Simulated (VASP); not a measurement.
# K (P1) in VASP: single point with r2SCAN

Aim: the single point of K with r2SCAN.

Program: VASP 6.6.1. These are calculated values, not measurements. Logs are shortened: lines on timing, memory, paths and dates and some standing lists are left out, and cuts for length are marked.

## 1. The cell of the first run

The typed cell holds 4 atoms: a = 6.546 Å, b = 6.546 Å, c = 3.779 Å, α = 90.00°, β = 90.00°, γ = 70.53°.

## 2. Single point, r2SCAN

The input, POSCAR:

```
K
1.0
   -2.6723703100      2.6723604200      5.3447089600
    2.6723267700     -2.6723188600      5.3446664100
    2.6723396400      2.6723307300      0.0000000000
K
4
Direct
    0.0481980000      0.0057530000      0.9640450000
    0.0420440000      0.4655590000      0.5857900000
    0.5495430000      0.9904740000      0.5361890000
    0.5581920000      0.5216060000      0.0476890000
```

The input, INCAR.step1:

```
ALGO = Normal
EDIFF = 1E-5
ENCUT = 550
GGA = PE
GGA_COMPAT = F
ISMEAR = -1
LASPH = T
LCHARG = F
LREAL = F
LWAVE = T
NBANDS = 26
NELM = 120
PREC = Accurate
SIGMA = 0.1
```

The input, INCAR.step2:

```
ALGO = Normal
EDIFF = 1E-6
ENCUT = 550
GGA_COMPAT = F
ISIF = 2
ISMEAR = -1
ISTART = 1
LASPH = T
LCHARG = F
LMIXTAU = T
LREAL = F
LWAVE = F
METAGGA = R2SCAN
NBANDS = 26
NELM = 120
PREC = Accurate
SIGMA = 0.1
```

The input, KPOINTS:

```
Automatic mesh
0
Gamma
  3 3 5
  0 0 0.5
```

Potentials or basis: VASP PAW PBE potentials, release 64 (K_sv).

The run is started by

```sh
> cat potpaw_PBE.64/K_sv/POTCAR > POTCAR
> cp INCAR.step1 INCAR
> mpirun -np 1 vasp_std > vasp.out
> cp INCAR.step2 INCAR
> mpirun -np 1 vasp_std > vasp.out
```

OUTCAR:

```text
EDIFF = 1E-6
   ENCUT = 550
   ISIF = 2
   ISMEAR = -1
   ISTART = 1
   LASPH = T
   LREAL = F
   METAGGA = R2SCAN
   NELM = 120
   PREC = Accurate

 ion  position               nearest neighbor table
   1  0.048  0.006  0.964-   2 3.32   3 3.63   3 3.67   4 3.77   2 3.81
   2  0.042  0.466  0.586-   1 3.32   4 3.53   4 3.68   3 3.72   1 3.81
   3  0.550  0.990  0.536-   4 3.57   4 3.61   1 3.63   1 3.67   2 3.72
   4  0.558  0.522  0.048-   2 3.53   3 3.57   3 3.61   2 3.68   1 3.77

  LATTYP: Found a simple monoclinic cell.
 ALAT       =     6.5458442916
 B/A-ratio  =     0.5773514452
 C/A-ratio  =     1.0000106150
 COS(beta)  =    -0.3333332510

  Lattice vectors:

 A1 = (   2.6723267700,  -2.6723188600,   5.3446664100)
 A2 = (  -2.6723396400,  -2.6723307300,   0.0000000000)
 A3 = (   2.6723703100,  -2.6723604200,  -5.3447089600)

Analysis of symmetry for initial positions (statically):
=====================================================================
 Subroutine PRICEL returns:
 Original cell was already a primitive cell.

 Routine SETGRP: Setting up the symmetry group for a
 simple monoclinic supercell.

 Subroutine GETGRP returns: Found  1 space group operations
 (whereof  1 operations were pure point group operations)
 out of a pool of  4 trial point group operations.

The static configuration has the point symmetry C_1 .

Analysis of symmetry for dynamics (positions and initial velocities):
=====================================================================
 Subroutine PRICEL returns:
 Original cell was already a primitive cell.

 Routine SETGRP: Setting up the symmetry group for a
 simple monoclinic supercell.

 Subroutine GETGRP returns: Found  1 space group operations
 (whereof  1 operations were pure point group operations)
 out of a pool of  4 trial point group operations.

The dynamic configuration has the point symmetry C_1 .

 Subroutine INISYM returns: Found  1 space group operations
 (whereof  1 operations are pure point group operations),
 and found     1 'primitive' translations

----------------------------------------------------------------------------------------

                                     Primitive cell

  volume of cell :     152.6742

  direct lattice vectors                    reciprocal lattice vectors
    -2.672370310  2.672360420  5.344708960    -0.093550299  0.093550611  0.093550091
     2.672326770 -2.672318860  5.344666410     0.093551044 -0.093551355  0.093551581
     2.672339640  2.672330730  0.000000000     0.187101966  0.187102589  0.000000035

  length of vectors
     6.545913775  6.545844292  3.779252662     0.162033931  0.162035651  0.264602579

  position of ions in fractional coordinates (direct lattice)
     0.048198000  0.005753000  0.964045000
     0.042044000  0.465559000  0.585790000
     0.549543000  0.990474000  0.536189000
     0.558192000  0.521606000  0.047689000

  ion indices of the primitive-cell ions
   primitive index   ion index
                 1           1
                 2           2
                 3           3
                 4           4

----------------------------------------------------------------------------------------

 KPOINTS: Automatic mesh

Automatic generation of k-mesh.
 Grid dimensions read from file:
 generate k-points for:    3    3    5

 Generating k-lattice:

  Cartesian coordinates                     Fractional coordinates (reciprocal lattice)
    -0.031183433  0.031183537  0.031183364     0.333333333  0.000000000  0.000000000
     0.031183681 -0.031183785  0.031183860     0.000000000  0.333333333  0.000000000
     0.037420393  0.037420518  0.000000007    -0.000000000  0.000000000  0.200000000

  Length of vectors
     0.054011310  0.054011884  0.052920516

  Shift w.r.t. Gamma in fractional coordinates (k-lattice)
     0.000000000  0.000000000  0.500000000

 -----------------------------------------------------------------------------
|                                                                             |
|           W    W    AA    RRRRR   N    N  II  N    N   GGGG   !!!           |
|           W    W   A  A   R    R  NN   N  II  NN   N  G    G  !!!           |
|           W    W  A    A  R    R  N N  N  II  N N  N  G       !!!           |
|           W WW W  AAAAAA  RRRRR   N  N N  II  N  N N  G  GGG   !            |
|           WW  WW  A    A  R   R   N   NN  II  N   NN  G    G                |
|           W    W  A    A  R    R  N    N  II  N    N   GGGG   !!!           |
|                                                                             |
|     Your reciprocal lattice and k-lattice belong to different lattice       |
|     classes:                                                                |
|                                                                             |
|        The reciprocal lattice is base centered orthorhombic,                |
|        whereas your k-lattice is simple monoclinic.                         |
|                                                                             |
|     Results are often still useful ...                                      |
|                                                                             |
 -----------------------------------------------------------------------------

 Subroutine IBZKPT returns following result:
 ===========================================

 Found     23 irreducible k-points:

 Following reciprocal coordinates:
            Coordinates               Weight
  0.000000  0.000000  0.100000      2.000000
  0.333333  0.000000  0.100000      2.000000
 -0.333333  0.000000  0.100000      2.000000
  0.000000 -0.333333 -0.100000      2.000000
 -0.000000  0.333333 -0.100000      2.000000
  0.333333  0.333333  0.100000      2.000000
[... 15 lines left out ...]
  0.333333  0.333333  0.500000      2.000000
 -0.333333  0.333333  0.500000      2.000000
   k-points           NKPTS =     23   k-points in BZ     NKDIM =     23   number of bands    NBANDS=     26
   number of dos      NEDOS =    301   number of ions     NIONS =      4
   total plane-waves  NPLWV =  75000
   dimension x,y,z NGX =    50 NGY =   50 NGZ =   30
   dimension x,y,z NGXF=   100 NGYF=  100 NGZF=   60
   ions per type =               4
   NGX,Y,Z   is equivalent  to a cutoff of  12.70, 12.70, 13.20 a.u.
   NGXF,Y,Z  is equivalent  to a cutoff of  25.40, 25.40, 26.39 a.u.
 SYSTEM =  unknown system
   PREC   = accura    normal or accurate (medium, high low for compatibility)
   ISTART =      1    job   : 0-new  1-cont  2-samecut
   ICHARG =      0    charge: 1-file 2-atom 10-const
   ISPIN  =      1    spin polarized calculation?
   LNONCOLLINEAR =      F non collinear calculations
   LSORBIT =      F    spin-orbit coupling
   LASPH  =      T    aspherical Exc in radial PAW
   ENCUT  =  550.0 eV  40.42 Ry    6.36 a.u.  12.52 12.52  7.23*2*pi/ulx,y,z
   NELM   =    120;   NELMIN=  2; NELMDL=  0     # of ELM steps
   EDIFF  = 0.1E-05   stopping-criterion for ELM
   LREAL  =      F    real-space projection
   EDIFFG = 0.1E-04   stopping-criterion for IOM
   NSW    =      0    number of steps for IOM
   IBRION =     -1    ionic relax: 0-MD 1-quasi-New 2-CG
   NFREE  =      0    steps in history (QN), initial steepest desc. (CG)
   ISIF   =      2    stress and relaxation
   ISYM   =      2    0-nonsym 1-usesym 2-fastsym
   POTIM  = 0.5000    time-step for ionic-motion
   TEBEG  =    0.0;   TEEND  =   0.0 temperature during run
   PSTRESS=    0.0 pullay stress
   NELECT =      36.0000    total number of electrons
   NUPDOWN=      -1.0000    fix difference up-down
   EMIN   =  10.00;   EMAX   =-10.00  energy-range for DOS
   EFERMI =   0.00;   METHOD = LEGACY
   ISMEAR =    -1;   SIGMA  =   0.10  broadening in eV -4-tet -1-fermi 0-gaus
   EFERMI_NEDOS =   21; number of points for ismear=-14 and -15
   IALGO  =     38    algorithm
   IMIX   =      4    mixing-type and parameters
     AMIX     =   0.40;   BMIX     =  1.00
     AMIX_MAG =   1.60;   BMIX_MAG =  1.00
  volume/ion in A,a.u.               =      38.17       257.57
  Fermi-wavevector in a.u.,A,eV,Ry     =   1.011394  1.911258 13.917647  1.022918
  Thomas-Fermi vector in A             =   2.144441
   LORBIT       =      0    0 simple, 1 ext, 2 COOP (PROOUT), +10 PAW based schemes
   METAGGA = R2SCAN    functional components
   LHFCALC =     F    Hartree Fock is set to
   AEXX    =    0.0000 exact exchange contribution
   IVDW    =     0    specifies the selected vdW correction
   LEPSILON=     F    determine dielectric tensor
   LRPA    =     F    only Hartree local field effects (RPA)
 non-spin polarized calculation
  energy-cutoff  :      550.00
  volume of cell :      152.67
 maximum number of plane-waves:      4506
 NGX is ok and might be reduce to    50
   NGX = 25   NGY = 25   NGZ = 15

 number of electron      35.9999999 magnetization

 Free energy of the ion-electron system (eV)
  ---------------------------------------------------
  ext. energy  EPLUGINS =         0.00000000
  ---------------------------------------------------
  free energy    TOTEN  =       -21.57798290 eV

  energy without entropy =      -21.47652515  energy(sigma->0) =      -21.52725403

 E-fermi :   2.1332     XC(G=0):  -7.8710

 val. band max:        2.0536097959   @ k =   0.3333   0.3333   0.5000
 cond. band min:       2.1569321557   @ k =  -0.3333   0.3333   0.5000
 fundamental gap:      0.1033223598
 Fermi energy:         2.1331697832

 k-point     1 :       0.0000    0.0000    0.1000
  band No.  band energies     occupation
      1     -31.7048      2.00000
      2     -31.6253      2.00000
      3     -31.6158      2.00000
      4     -31.5799      2.00000
      5     -14.7634      2.00000
      6     -14.7219      2.00000
[... 18 lines left out ...]
     25       6.3348      0.00000
     26       6.3441      0.00000

 k-point     2 :       0.3333    0.0000    0.1000
  band No.  band energies     occupation
      1     -31.6935      2.00000
      2     -31.6374      2.00000
      3     -31.6114      2.00000
      4     -31.5837      2.00000
      5     -14.7231      2.00000
      6     -14.6208      2.00000
[... 18 lines left out ...]
     25       5.5869      0.00000
[... 579 lines left out ...]
     25       4.7760      0.00000
     26       4.8548      0.00000

 k-point    23 :      -0.3333    0.3333    0.5000
  band No.  band energies     occupation
      1     -31.6538      2.00000
      2     -31.6110      2.00000
      3     -31.6011      2.00000
      4     -31.5797      2.00000
      5     -14.7314      2.00000
      6     -14.6885      2.00000
[... 18 lines left out ...]
     25       4.7695      0.00000
     26       4.9353      0.00000

------------------------ aborting loop because EDIFF is reached ----------------------------------------

  FORCE on cell =-STRESS in cart. coord.  units (eV):
  Direction    XX          YY          ZZ          XY          YZ          ZX
  --------------------------------------------------------------------------------------
  -------------------------------------------------------------------------------------
  Total        8.2753790      8.3168769      7.6461975     -0.0307813     -0.0237328      0.0214795
  in kB       86.8426051     87.2780882     80.2399160     -0.3230223     -0.2490543      0.2254074
  external PRESSURE =      84.7868697 kB  Pullay stress =       0.0000000 kB

 VOLUME and BASIS-vectors are now :
 -----------------------------------------------------------------------------
  energy-cutoff  :      550.00
  volume of cell :      152.67
      direct lattice vectors                 reciprocal lattice vectors
    -2.672370310  2.672360420  5.344708960    -0.093550299  0.093550611  0.093550091
     2.672326770 -2.672318860  5.344666410     0.093551044 -0.093551355  0.093551581
     2.672339640  2.672330730  0.000000000     0.187101966  0.187102589  0.000000035

 POSITION                                       TOTAL-FORCE (eV/Angst)
 -----------------------------------------------------------------------------------
      2.46283      2.68968      0.28835        -0.086166      0.143391     -0.390845
      2.69720      0.43366      2.71297        -0.032084     -0.023559      0.518107
      2.61117      0.25459      8.23090         0.041243     -0.056153      0.308641
      0.02965      0.22523      5.77118         0.077008     -0.063678     -0.435903
 -----------------------------------------------------------------------------------
    total drift:                                0.000024     -0.000050     -0.000033

  FREE ENERGIE OF THE ION-ELECTRON SYSTEM (eV)
  ---------------------------------------------------
  free  energy   TOTEN  =       -21.5779829050 eV

  energy  without entropy=      -21.4765251462  energy(sigma->0) =      -21.52725403
```

It took 5.9 min on 1 thread of Intel Xeon (Emerald Rapids), shared host; peak memory 0.31 GiB.

Results:

- Free energy: -21.5780 eV
- Pressure: 8.5 GPa
- Largest force: 0.520 eV/Å
- Band gap on the k mesh: zero (bands 18 and 19 overlap by 2.10 eV)

Forces on the atoms (eV/Å):
```
K   -0.086  0.143 -0.391
K   -0.032 -0.024  0.518
K    0.041 -0.056  0.309
K    0.077 -0.064 -0.436
```

Caveat: the cell stands under pressure; the PAW data sets were made with another functional, which shifts forces and pressure a little.

The gap in the log of VASP goes by the Fermi energy; the results here count the filled bands.